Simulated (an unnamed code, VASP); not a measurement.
Two plane-wave programs on BP

```
B P
1.0
     0.01418    2.26900    2.26900
     2.28318    0.00000    2.28318
     2.26900    2.26900    0.01418
B P
1 1
Direct
  0.00000 0.00000 0.00000
  0.75000 0.75000 0.75000
```

Change from the starting cell: strain +0.0125 x Voigt [0, 0, 0, 0, 1, 0], atoms carried along.

Alike in both runs: task single point; functional r2SCAN; k mesh 10 × 10 × 10; occupations gaussian, width 0.05 eV; no spin polarisation.

```csv
,VASP,unnamed code
version,VASP 6.6.1,unnamed code
potentials or method,"VASP PAW PBE potentials, release 64 (B, P), cutoff 520 eV","scalar-relativistic, plane waves, PAW"
valence electrons in the cell,8,8
```

VASP gave:

* gap on the k mesh at the Fermi level (eV): 1.42
* least direct gap on the mesh (eV): 3.49
* pressure (GPa): -0.6
* traceless stress, the component that is largest in VASP (GPa): -2.67
* rms of the force components (eV/Å): 0.049

**Question.** Which values does the unnamed code return?

**Answer.** gap on the k mesh at the Fermi level (eV): 1.39; least direct gap on the mesh (eV): 3.45; pressure (GPa): -0.1; traceless stress, the component that is largest in VASP (GPa): -2.67; rms of the force components (eV/Å): 0.050.

VASP's potentials were made for PBE, not for r2SCAN. Atom by atom the forces differ by 0.001 eV/Å (rms over components).

Cost of the runs:

- unnamed code: 16 s of wall time on 1 thread of an Intel Xeon at 2.5 GHz (Skylake/Cascade Lake), started by `dft run input.yaml --threads 1 --pin off --max-ram 2560MiB --backend cpu --events-out ev --progress --plain --runs-dir out`.

Each run was timed once on a host shared with other jobs, which can slow it. A run may also have computed things that aren't shown. The unnamed code was a development build. These times show the scale of the cost.
